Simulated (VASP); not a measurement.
# Ta2Ag (P6/mmm) in VASP: relaxation of cell and atoms with PBE

Aim: the relaxation of cell and atoms of Ta2Ag with PBE.

Everything below comes from runs of VASP 6.6.1. Logs are shortened: lines on timing, memory, paths and dates and some standing lists are left out, and cuts for length are marked.

## Step 1: The cell of the first run

Symmetry: P6/mmm, No. 191, hexagonal system. The conventional cell has a = 4.726 Å, b = 4.726 Å, c = 2.852 Å, α = 90.00°, β = 90.00°, γ = 120.00°. Within 3.6 Å of Ta (site symmetry -6m2) lie 5 Ta at 2.73 to 2.85 Å and 6 Ag at 3.08 Å. Ag (site symmetry 6/mmm) has 2 Ag at 2.85 Å and 12 Ta at 3.08 Å within 3.8 Å.

## Step 2: Relaxation of cell and atoms, PBE

INCAR reads:

```
SYSTEM = Ta2Ag
  PREC = Accurate
  ENCUT = 500
  EDIFF = 1E-7
  ISMEAR = 0
  SIGMA = 0.1
  LREAL = .FALSE.
  LASPH = .TRUE.
  NELM = 120
  ALGO = Normal
  ISIF = 3
  LWAVE = .FALSE.
  LCHARG = .FALSE.
  GGA = PE
  IBRION = 2
  NSW = 90
  EDIFFG = -0.04
  GGA_COMPAT = .FALSE.
  NELMIN = 4
```

KPOINTS reads:

```
regular mesh
0
G
  6 6 6
  0 0 0
```

POSCAR reads:

```
Ta2Ag
1.0
    4.7257803030      0.0000000000      0.0000000000
   -2.3628901515      4.0926457951      0.0000000000
    0.0000000000      0.0000000000      2.8517856649
Ta Ag
2 1
Direct
    0.3333333333      0.6666666667      0.5000000000
    0.6666666667      0.3333333333      0.5000000000
    0.0000000000      0.0000000000      0.0000000000
```

Potentials or basis: VASP PAW PBE potentials, release 64 (Ta_pv, Ag).

Run with:

```
> cat potpaw_PBE.64/Ta_pv/POTCAR potpaw_PBE.64/Ag/POTCAR > POTCAR
> mpirun -np 1 vasp_std > vasp.out
```

OUTCAR:

```text
SYSTEM = Ta2Ag
   PREC = Accurate
   ENCUT = 500
   EDIFF = 1E-7
   ISMEAR = 0
   LREAL = .FALSE.
   LASPH = .TRUE.
   NELM = 120
   ISIF = 3
   GGA = PE
   IBRION = 2
   NSW = 90
   EDIFFG = -0.04
   NELMIN = 4

 ion  position               nearest neighbor table
   1  0.333  0.667  0.500-   2 2.73   2 2.73   2 2.73   3 3.08   3 3.08   3 3.08   3 3.08   3 3.08
                             3 3.08
   2  0.667  0.333  0.500-   1 2.73   1 2.73   1 2.73   3 3.08   3 3.08   3 3.08   3 3.08   3 3.08
                             3 3.08
   3  0.000  0.000  0.000-   1 3.08   2 3.08   1 3.08   2 3.08   1 3.08   1 3.08   2 3.08   2 3.08
                             2 3.08   2 3.08   1 3.08   1 3.08

  LATTYP: Found a hexagonal cell.
 ALAT       =     4.7257803030
 C/A-ratio  =     0.6034528654

  Lattice vectors:

 A1 = (   4.7257803030,   0.0000000000,   0.0000000000)
 A2 = (  -2.3628901515,   4.0926457951,   0.0000000000)
 A3 = (   0.0000000000,   0.0000000000,   2.8517856649)

Analysis of symmetry for initial positions (statically):
=====================================================================
 Subroutine PRICEL returns:
 Original cell was already a primitive cell.

 Routine SETGRP: Setting up the symmetry group for a
 hexagonal supercell.

 Subroutine GETGRP returns: Found 24 space group operations
 (whereof 24 operations were pure point group operations)
 out of a pool of 24 trial point group operations.

The static configuration has the point symmetry D_6h.

Analysis of symmetry for dynamics (positions and initial velocities):
=====================================================================
 Subroutine PRICEL returns:
 Original cell was already a primitive cell.

 Routine SETGRP: Setting up the symmetry group for a
 hexagonal supercell.

 Subroutine GETGRP returns: Found 24 space group operations
 (whereof 24 operations were pure point group operations)
 out of a pool of 24 trial point group operations.

The dynamic configuration has the point symmetry D_6h.

 Subroutine INISYM returns: Found 24 space group operations
 (whereof 24 operations are pure point group operations),
 and found     1 'primitive' translations

----------------------------------------------------------------------------------------

                                     Primitive cell

  volume of cell :      55.1562

  direct lattice vectors                    reciprocal lattice vectors
     4.725780303  0.000000000  0.000000000     0.211605266  0.122170358  0.000000000
    -2.362890151  4.092645795  0.000000000     0.000000000  0.244340715  0.000000000
     0.000000000  0.000000000  2.851785665     0.000000000  0.000000000  0.350657489

  length of vectors
     4.725780303  4.725780303  2.851785665     0.244340715  0.244340715  0.350657489

  position of ions in fractional coordinates (direct lattice)
     0.333333333  0.666666667  0.500000000
     0.666666667  0.333333333  0.500000000
     0.000000000  0.000000000  0.000000000

  ion indices of the primitive-cell ions
   primitive index   ion index
                 1           1
                 2           2
                 3           3

----------------------------------------------------------------------------------------

 KPOINTS: regular mesh

Automatic generation of k-mesh.
 Grid dimensions read from file:
 generate k-points for:    6    6    6

 Generating k-lattice:

  Cartesian coordinates                     Fractional coordinates (reciprocal lattice)
     0.035267544  0.020361726  0.000000000     0.166666667  0.000000000  0.000000000
     0.000000000  0.040723453  0.000000000     0.000000000  0.166666667  0.000000000
     0.000000000  0.000000000  0.058442915     0.000000000  0.000000000  0.166666667

  Length of vectors
     0.040723453  0.040723453  0.058442915

  Shift w.r.t. Gamma in fractional coordinates (k-lattice)
     0.000000000  0.000000000  0.000000000

 Subroutine IBZKPT returns following result:
 ===========================================

 Found     28 irreducible k-points:

 Following reciprocal coordinates:
            Coordinates               Weight
  0.000000  0.000000  0.000000      1.000000
  0.166667  0.000000  0.000000      6.000000
  0.333333  0.000000  0.000000      6.000000
  0.500000 -0.000000  0.000000      3.000000
  0.166667  0.166667  0.000000      6.000000
  0.333333  0.166667  0.000000     12.000000
[... 16 lines left out ...]
  0.166667  0.000000  0.500000      6.000000
  0.333333  0.000000  0.500000      6.000000
 [... further k-points ...]
   k-points           NKPTS =     28   k-points in BZ     NKDIM =     28   number of bands    NBANDS=     20
   number of dos      NEDOS =    301   number of ions     NIONS =      3
   total plane-waves  NPLWV =  31104
   dimension x,y,z NGX =    36 NGY =   36 NGZ =   24
   dimension x,y,z NGXF=    72 NGYF=   72 NGZF=   48
   ions per type =               2   1
   NGX,Y,Z   is equivalent  to a cutoff of  12.66, 12.66, 13.99 a.u.
   NGXF,Y,Z  is equivalent  to a cutoff of  25.33, 25.33, 27.98 a.u.
 SYSTEM =  Ta2Ag
   PREC   = accura    normal or accurate (medium, high low for compatibility)
   ISTART =      0    job   : 0-new  1-cont  2-samecut
   ICHARG =      2    charge: 1-file 2-atom 10-const
   ISPIN  =      1    spin polarized calculation?
   LNONCOLLINEAR =      F non collinear calculations
   LSORBIT =      F    spin-orbit coupling
   LASPH  =      T    aspherical Exc in radial PAW
   ENCUT  =  500.0 eV  36.75 Ry    6.06 a.u.   8.62  8.62  5.20*2*pi/ulx,y,z
   NELM   =    120;   NELMIN=  4; NELMDL= -5     # of ELM steps
   EDIFF  = 0.1E-06   stopping-criterion for ELM
   LREAL  =      F    real-space projection
   EDIFFG = -.4E-01   stopping-criterion for IOM
   NSW    =     90    number of steps for IOM
   IBRION =      2    ionic relax: 0-MD 1-quasi-New 2-CG
   NFREE  =      1    steps in history (QN), initial steepest desc. (CG)
   ISIF   =      3    stress and relaxation
   ISYM   =      2    0-nonsym 1-usesym 2-fastsym
   POTIM  = 0.5000    time-step for ionic-motion
   TEBEG  =    0.0;   TEEND  =   0.0 temperature during run
   PSTRESS=    0.0 pullay stress
   NELECT =      33.0000    total number of electrons
   NUPDOWN=      -1.0000    fix difference up-down
   EMIN   =  10.00;   EMAX   =-10.00  energy-range for DOS
   EFERMI =   0.00;   METHOD = LEGACY
   ISMEAR =     0;   SIGMA  =   0.10  broadening in eV -4-tet -1-fermi 0-gaus
   EFERMI_NEDOS =   21; number of points for ismear=-14 and -15
   IALGO  =     38    algorithm
   IMIX   =      4    mixing-type and parameters
     AMIX     =   0.40;   BMIX     =  1.00
     AMIX_MAG =   1.60;   BMIX_MAG =  1.00
  volume/ion in A,a.u.               =      18.39       124.07
  Fermi-wavevector in a.u.,A,eV,Ry     =   1.379477  2.606834 25.891318  1.902958
  Thomas-Fermi vector in A             =   2.504443
   LORBIT       =      0    0 simple, 1 ext, 2 COOP (PROOUT), +10 PAW based schemes
   GGA     = PE    functional components
   LHFCALC =     F    Hartree Fock is set to
   AEXX    =    0.0000 exact exchange contribution
   IVDW    =     0    specifies the selected vdW correction
   LEPSILON=     F    determine dielectric tensor
   LRPA    =     F    only Hartree local field effects (RPA)
 conjugate gradient relaxation of ions
 non-spin polarized calculation
 Gauss-broadening in eV      SIGMA  =   0.10
  energy-cutoff  :      500.00
  volume of cell :       55.16
 maximum number of plane-waves:      1428
 NGX is ok and might be reduce to    36

--------------------------------------- Ionic step        1  -------------------------------------------

 number of electron      32.9999989 magnetization

 Free energy of the ion-electron system (eV)
  ---------------------------------------------------
  ext. energy  EPLUGINS =         0.00000000
  ---------------------------------------------------
  free energy    TOTEN  =       -24.56880597 eV

  energy without entropy =      -24.55310529  energy(sigma->0) =      -24.56095563

------------------------ aborting loop because EDIFF is reached ----------------------------------------

  FORCE on cell =-STRESS in cart. coord.  units (eV):
  Direction    XX          YY          ZZ          XY          YZ          ZX
  --------------------------------------------------------------------------------------
  -------------------------------------------------------------------------------------
  Total        0.7584338      0.7584338     -1.3422393      0.0000000     -0.0000000      0.0000000
  in kB       22.0309726     22.0309726    -38.9893476      0.0000000     -0.0000000      0.0000000
  external PRESSURE =       1.6908658 kB  Pullay stress =       0.0000000 kB

 VOLUME and BASIS-vectors are now :
 -----------------------------------------------------------------------------
  energy-cutoff  :      500.00
  volume of cell :       55.16
      direct lattice vectors                 reciprocal lattice vectors
     4.725780303  0.000000000  0.000000000     0.211605266  0.122170358  0.000000000
    -2.362890151  4.092645795  0.000000000     0.000000000  0.244340715  0.000000000
     0.000000000  0.000000000  2.851785665     0.000000000  0.000000000  0.350657489
[... 75 lines left out ...]
 POSITION                                       TOTAL-FORCE (eV/Angst)
 -----------------------------------------------------------------------------------
     -0.00000      2.77530      1.38255        -0.000000     -0.000000      0.000000
      2.40348      1.38765      1.38255         0.000000      0.000000     -0.000000
     -2.40348      4.16294     -0.00000        -0.000000     -0.000000     -0.000000
 -----------------------------------------------------------------------------------
    total drift:                               -0.000000      0.000000     -0.000000

  FREE ENERGIE OF THE ION-ELECTRON SYSTEM (eV)
  ---------------------------------------------------
  free  energy   TOTEN  =       -24.6053704744 eV

  energy  without entropy=      -24.5832043015  energy(sigma->0) =      -24.59428739

--------------------------------------- Ionic step        4  -------------------------------------------

 number of electron      33.0000004 magnetization

 Free energy of the ion-electron system (eV)
  ---------------------------------------------------
  ext. energy  EPLUGINS =         0.00000000
  ---------------------------------------------------
  free energy    TOTEN  =       -24.60542698 eV

  energy without entropy =      -24.58374674  energy(sigma->0) =      -24.59458686

 E-fermi :   6.2510     XC(G=0): -12.2697

 val. band max:        6.2383729675   @ k =   0.5000  -0.0000   0.5000
 cond. band min:       6.2580457822   @ k =   0.1667   0.0000   0.0000
 fundamental gap:      0.0196728147
 Fermi energy:         6.2509506334

 k-point     1 :       0.0000    0.0000    0.0000
  band No.  band energies     occupation
      1     -28.1006      2.00000
      2     -28.1006      2.00000
      3     -27.4041      2.00000
      4     -27.4041      2.00000
      5     -27.3137      2.00000
      6     -27.1726      2.00000
[... 12 lines left out ...]
     19       9.3479      0.00000
     20       9.3479      0.00000
[... 507 lines left out ...]
 k-point    24 :       0.3333    0.0000    0.5000
  band No.  band energies     occupation
      1     -28.3445      2.00000
      2     -28.2234      2.00000
      3     -28.0068      2.00000
      4     -27.8561      2.00000
      5     -27.4134      2.00000
      6     -27.2523      2.00000
[... 12 lines left out ...]
     19       7.9897      0.00000
     20       9.5071      0.00000

 [... further k-points ...]

------------------------ aborting loop because EDIFF is reached ----------------------------------------

  FORCE on cell =-STRESS in cart. coord.  units (eV):
  Direction    XX          YY          ZZ          XY          YZ          ZX
  --------------------------------------------------------------------------------------
  -------------------------------------------------------------------------------------
  Total       -0.0965593     -0.0965593     -0.1147824      0.0000000     -0.0000000      0.0000000
  in kB       -2.7961683     -2.7961683     -3.3238762      0.0000000     -0.0000000      0.0000000
  external PRESSURE =      -2.9720709 kB  Pullay stress =       0.0000000 kB

 VOLUME and BASIS-vectors are now :
 -----------------------------------------------------------------------------
  energy-cutoff  :      500.00
  volume of cell :       55.33
      direct lattice vectors                 reciprocal lattice vectors
     4.803946358  0.000000000  0.000000000     0.208162191  0.120182497  0.000000000
    -2.401973179  4.160339585 -0.000000000     0.000000000  0.240364994  0.000000000
     0.000000000 -0.000000000  2.768307316     0.000000000  0.000000000  0.361231571

 POSITION                                       TOTAL-FORCE (eV/Angst)
 -----------------------------------------------------------------------------------
     -0.00000      2.77356      1.38415         0.000000     -0.000000      0.000000
      2.40197      1.38678      1.38415         0.000000      0.000000     -0.000000
      0.00000     -0.00000      0.00000        -0.000000     -0.000000     -0.000000
 -----------------------------------------------------------------------------------
    total drift:                                0.000000      0.000000     -0.000000

  FREE ENERGIE OF THE ION-ELECTRON SYSTEM (eV)
  ---------------------------------------------------
  free  energy   TOTEN  =       -24.6054269828 eV

  energy  without entropy=      -24.5837467390  energy(sigma->0) =      -24.59458686

 reached required accuracy - stopping structural energy minimisation
```

Run time: 1.8 min. Hardware: 1 thread of Intel Xeon 8481C, shared host; peak memory 0.2 GiB.

What came out:

```yaml
Free_energy: -24.6054 eV
Relaxed_volume: 18.44 Å³/atom
Relaxed_cell: a = 4.804 Å, b = 4.804 Å, c = 2.768 Å, α = 90.00°, β = 90.00°, γ = 120.00°
Space_group_after_relaxing_to_0.1_Å: P6/mmm (No. 191)
Energy_gained_by_relaxing: 12.2 meV/atom
Ionic_steps: 4
Pressure_after_relaxing: -0.3 GPa
Band_gap_on_the_k_mesh: zero (an odd number of electrons rules out a gap without spin polarisation)
```

The path:
```csv
step,energy change (eV),largest force (eV/Å),pressure (GPa),volume (Å³)
1,0.0000,0.0000,0.17,55.16
2,-0.0335,0.0000,-0.31,55.29
3,-0.0366,0.0000,-0.29,55.33
4,-0.0366,0.0000,-0.30,55.33
```

Final structure:
```
Ta Ag
1.0
     4.80395    0.00000    0.00000
    -2.40197    4.16034    0.00000
     0.00000    0.00000    2.76831
Ta Ag
2 1
Cartesian
  0.0000 2.7736 1.3842
  2.4020 1.3868 1.3842
  0.0000 0.0000 0.0000
```

Levels at points of the mesh, in eV from the Fermi level:
| k point | band 15 | band 16 | band 17 | band 18 | band 19 | band 20 |
| --- | --- | --- | --- | --- | --- | --- |
| (0.00, 0.00, 0.00) | -1.66 | -1.66 | 0.08 | 0.08 | 3.10 | 3.10 |
| (0.50, 0.00, 0.00) | -1.60 | -1.46 | -0.78 | 0.49 | 3.04 | 3.28 |
| (0.00, 0.00, 0.50) | 0.15 | 0.15 | 0.15 | 1.42 | 1.42 | 2.23 |
| (0.50, 0.00, 0.50) | -1.31 | -0.01 | 0.23 | 0.24 | 2.12 | 4.00 |

Caveat: the k points lie up to 0.38 Å⁻¹ apart in the final cell, too coarse for converged energies and pressures of a metal; spin-orbit coupling is left out, which moves the levels of the heavy elements.
